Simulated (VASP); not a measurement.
A run of VASP 6.6.1 is set up as follows.

INCAR

```
PREC     = Accurate       # precision mode
ENCUT    = 400            # plane-wave cutoff, eV
EDIFF    = 1E-6           # SCF threshold, eV
ISMEAR   = 0              # smearing method
SIGMA    = 0.05           # smearing width, eV
LREAL    = F              # projectors in reciprocal space
LASPH    = T              # aspherical terms in the spheres
NELM     = 120            # most SCF steps
ALGO     = Normal         # electronic algorithm
ISIF     = 2              # what is computed and relaxed
LWAVE    = F              # write WAVECAR
LCHARG   = F              # write CHGCAR
LDIPOL   = T            
IDIPOL   = 3            
DIPOL    = 0.5 0.5 0.390
GGA      = PE             # functional
IVDW     = 12             # dispersion correction
NBANDS   = 26             # bands
GGA_COMPAT= F            
NELMDL   = -8
```

KPOINTS

```
regular mesh
0
Gamma
  6 6 1
```

File POSCAR:

```
CdTe
1.0
    4.6795460501      0.0000000000      0.0000000000
   -2.3397730250      4.0526057576      0.0000000000
    0.0000000000      0.0000000000     18.5599064158
Cd Te
2 2
Direct
    0.3333333333      0.6666666667      0.2710117764
    0.6666666667      0.3333333333      0.5366355946
    0.6666666667      0.3333333333      0.2424581191
    0.3333333333      0.6666666667      0.5080819373
```

Potentials or basis: VASP PAW PBE potentials, release 64 (Cd, Te).

Launch:

```sh
$ cat potpaw_PBE.64/Cd/POTCAR potpaw_PBE.64/Te/POTCAR > POTCAR
$ mpirun -np 1 vasp_std > vasp.out
```

**Question.** Estimate the band gap on the k mesh.

**Answer.** 0.40 eV.

**Question.** Predict the dispersion energy per atom.

**Answer.** -0.189 eV.

**Question.** Estimate the largest force.

**Answer.** 0.134 eV/Å.

Forces in eV/Å, atoms in the order of the input:
```
Cd   0.000  0.000  0.134
Cd   0.000  0.000 -0.052
Te   0.000  0.000  0.029
Te   0.000  0.000 -0.110
```

Caveat: semilocal functionals underestimate gaps, and a narrow one can read as zero; spin-orbit coupling is left out, which moves the levels of the heavy elements.

Time and hardware: the PBE+D3(BJ) single point behind this (4 atoms in its input) took 69 s of wall time on one MPI rank of Intel Xeon 8481C. The host was shared, so the time is rough.
